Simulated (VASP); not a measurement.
A run of VASP 6.6.1 is set up as follows.

The input INCAR:

```
SYSTEM = Si
ALGO = Normal
EDIFF = 1E-6
ENCUT = 500
GGA_COMPAT = .FALSE.
ISIF = 2
ISMEAR = 0
LASPH = .TRUE.
LCHARG = .TRUE.
LELF = .TRUE.
LREAL = .FALSE.
LVHAR = .TRUE.
LWAVE = .FALSE.
NBANDS = 11
NELM = 120
PREC = Accurate
SIGMA = 0.01
```

File KPOINTS:

```
k-points
0
G
  12 12 12
  0 0 0
```

File POSCAR:

```
Si
1.0
    0.0000000000      2.5718332640      2.5718332640
    2.5718332640      0.0000000000      2.5718332640
    2.5718332640      2.5718332640      0.0000000000
Si
2
Direct
    0.0000000000      0.0000000000      0.0000000000
    0.2500000000      0.2500000000      0.2500000000
```

Potentials or basis: VASP PAW LDA potentials, release 64 (Si).

Run with:

```sh
$ cat potpaw_LDA.64/Si/POTCAR > POTCAR
$ mpirun -np 1 vasp_std > vasp.out
```

(1) What does it give for the band gap on the k mesh?

(2) What does it give for the pressure?

Results:

(1) 0.15 eV (least direct gap 2.58 eV).

(2) 19.4 GPa.

Caveat: the cell stands under pressure.

Run time: the LDA single point behind this (2 atoms in its input) took 14 s of wall time on one MPI rank of Intel Xeon (Emerald Rapids). The host was shared with other jobs.
